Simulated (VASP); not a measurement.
Wanted: the native input for a VASP 6.6.1 run.

```
Task                   : single point
Functional             : PBEsol
Dispersion             : D3(BJ)
Potentials or basis    : VASP PAW PBE potentials, release 64 (Se, W_sv)
Cutoff                 : 400 eV
k mesh                 : 12 × 12 × 1
Occupations            : gaussian, width 0.04 eV
Spin                   : no spin polarisation
Dipole correction      : yes
Further INCAR settings : ALGO = Normal; EDIFF = 1e-06; NBANDS = 20; NELMDL = -8
```

The structure of WSe2 lies in POSCAR:

```
WSe2
1.0
    3.2404417974      0.0000000000      0.0000000000
   -1.6202208987      2.8063049160      0.0000000000
    0.0000000000      0.0000000000     32.8328012868
Se W
2 1
Direct
    0.3333333333      0.6666666667      0.6695408199
    0.3333333333      0.6666666667      0.7726974326
    1.0000000000      0.0000000000      0.7216418732
```

These files were run (other wordings do the same):

INCAR

```
  PREC = Accurate
  ENCUT = 400
  EDIFF = 1E-6
  ISMEAR = 0
  SIGMA = 0.04
  LREAL = F
  LASPH = T
  NELM = 120
  ALGO = Normal
  ISIF = 2
  LWAVE = F
  LCHARG = T
  LDIPOL = T
  IDIPOL = 3
  DIPOL = 0.5 0.5 0.721
  GGA = PS
  IVDW = 12
  LELF = T
  LVHAR = T
  LVACPOTAV = T
  NBANDS = 20
  GGA_COMPAT = F
  NELMDL = -8
```

KPOINTS

```
regular mesh
0
Gamma
  12 12 1
```

Potentials or basis: VASP PAW PBE potentials, release 64 (Se, W_sv).

Command:

```sh
$ cat potpaw_PBE.64/Se/POTCAR potpaw_PBE.64/W_sv/POTCAR > POTCAR
$ mpirun -np 1 vasp_std > vasp.out
```

It gave:

```json
{
  "Largest force": "0.511 eV/Å",
  "Band gap on the k mesh": "1.60 eV (least direct gap 1.84 eV)",
  "Dispersion energy per atom": "-0.291 eV",
  "Ionisation potential of the upper face": "5.11 eV"
}
```

Caveat: the PAW data sets were made with another functional, which shifts forces and pressure a little; spin-orbit coupling is left out, which moves the levels of the heavy elements.

Run time: 2.4 min on 1 thread of Intel Xeon 8481C, on a shared host, peak memory 0.37 GiB.
